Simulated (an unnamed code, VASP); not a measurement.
# Two plane-wave programs on TiAl

```
CELL_PARAMETERS angstrom
3.56029 0.00000 0.00000
0.00000 3.56029 0.00000
0.00000 0.00000 7.03284
ATOMIC_POSITIONS crystal
Ti 0.00000 0.00000 0.35880
Ti 0.00000 0.00000 0.64120
Al 0.50000 0.50000 0.00000
Al 0.00000 0.00000 0.00000
```

Alike in both runs: functional PBE; k mesh 14 × 14 × 8; occupations gaussian, width 0.1 eV; no spin polarisation.

The unnamed code relaxed the structure, and its values are those at the end. VASP's run is a single point on that final structure, the one shown.

|  | VASP | unnamed code |
| --- | --- | --- |
| version | VASP 6.6.1 | unnamed code |
| potentials or method | VASP PAW PBE potentials, release 64 (Ti_sv, Al) | scalar-relativistic, plane waves, PAW |
| plane-wave cutoff (eV) | 520 | 420 |
| valence electrons in the cell | 30 | 30 |

```tsv
	VASP	unnamed code	unnamed code less VASP
gap on the k mesh at the Fermi level (eV)	none	none	-
pressure (GPa)	0.4	0.0	-0.42
rms of the force components (eV/Å)	0.203	0.000	-0.2027
```

A gap of «none» marks a metal or a gap that the smearing closes. One of these differences is far larger than is usual between the two programs; its cause wasn't traced. With one functional, cell and mesh, what is left measures potentials, basis and numerics.

Time and hardware:

- unnamed code: 103 s of wall time on 1 thread of an Intel Xeon at 2.7 GHz, started by `dft run input.yaml --threads 1 --pin off --max-ram 2560MiB --backend cpu --events-out ev --progress --plain --runs-dir out`.

Each run was timed once on a shared host, so it is rough. The unnamed code's time covers its whole relaxation, of 4 steps. The unnamed code was a development build.
